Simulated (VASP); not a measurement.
SiO2, 12 atoms in the cell. The structure is tetragonal, space group I4_122 (No. 98). The conventional cell has a = 5.676 Å, b = 5.676 Å, c = 11.320 Å, α = 90.00°, β = 90.00°, γ = 90.00°. Within 2.2 Å of Si (site symmetry 2) lie 4 O at 1.63 to 1.64 Å. Within 2.2 Å of O (site symmetry 2) lie 2 Si at 1.63 Å. Within 2.2 Å of O (site symmetry 2) lie 2 Si at 1.64 Å. 

- Program: VASP 6.6.1
- Task: single point
- Functional: r2SCAN
- Potentials or basis: VASP PAW PBE potentials, release 64 (Si, O)
- Cutoff: 520 eV
- k mesh: 7 × 7 × 7
- Occupations: fermi-dirac, width 0.05 eV
- Spin: no spin polarisation
- Dipole correction: no
- Further INCAR settings: ALGO = Normal; EDIFF = 1e-06; NBANDS = 44

Potentials or basis: VASP PAW PBE potentials, release 64 (Si, O).

Launch:

```bash
$ cat potpaw_PBE.64/Si/POTCAR potpaw_PBE.64/O/POTCAR > POTCAR
$ cp INCAR.step1 INCAR
$ mpirun -np 1 vasp_std > vasp.out
$ cp INCAR.step2 INCAR
$ mpirun -np 1 vasp_std > vasp.out
```

Hardware: 1 thread of Intel(R) Xeon(R) Platinum 8488C (Sapphire Rapids) (shared host).

Estimate the wall time of this run.

It took 27 min on 1 thread of Intel(R) Xeon(R) Platinum 8488C (Sapphire Rapids), on a shared host, peak memory 0.54 GiB. Counts: k points 40.
